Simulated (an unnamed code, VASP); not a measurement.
**One calculation of TaN, two programs**

```
Ta N
1.0
     2.92399    0.00000    0.00000
    -1.46199    2.53225    0.00000
     0.00000    0.00000    2.87073
Ta N
1 1
Direct
  0.33333 0.66667 0.50000
  0.88557 0.91623 0.79099
```

Alike in both runs: task single point; functional PBEsol; k mesh 24 × 24 × 20; occupations gaussian, width 0.15 eV; no spin polarisation.

```csv
,VASP,unnamed code
version,VASP 6.6.1,unnamed code
potentials or method,"VASP PAW PBE potentials, release 64 (Ta_pv, N)","scalar-relativistic, plane waves, PAW"
plane-wave cutoff (eV),520,420
valence electrons in the cell,16,18
```

```csv
,VASP,unnamed code,unnamed code less VASP
gap on the k mesh at the Fermi level (eV),none,none,-
rms of the force components (eV/Å),9.297,8.930,-0.3671
```

VASP's potentials were made for PBE, not for PBEsol. Atom by atom the forces differ by 0.371 eV/Å (rms over components). A gap of «none» marks a metal or a gap that the smearing closes. VASP's potentials hold 16 valence electrons a cell and the unnamed code's 18, so a difference there can come from the potentials and not from the codes.

Neither program's run includes spin-orbit coupling.

How long it took:

- unnamed code: 48 s of wall time on 2 threads of an AMD EPYC 7R43 (Zen 3), started by `dft run input.yaml --threads 2 --pin off --max-ram 5120MiB --backend cpu --events-out ev --progress --plain --runs-dir out`.

Each time is that of a single run on a shared host, so it is rough. A time includes anything else that the run computed. The unnamed code was a development build.
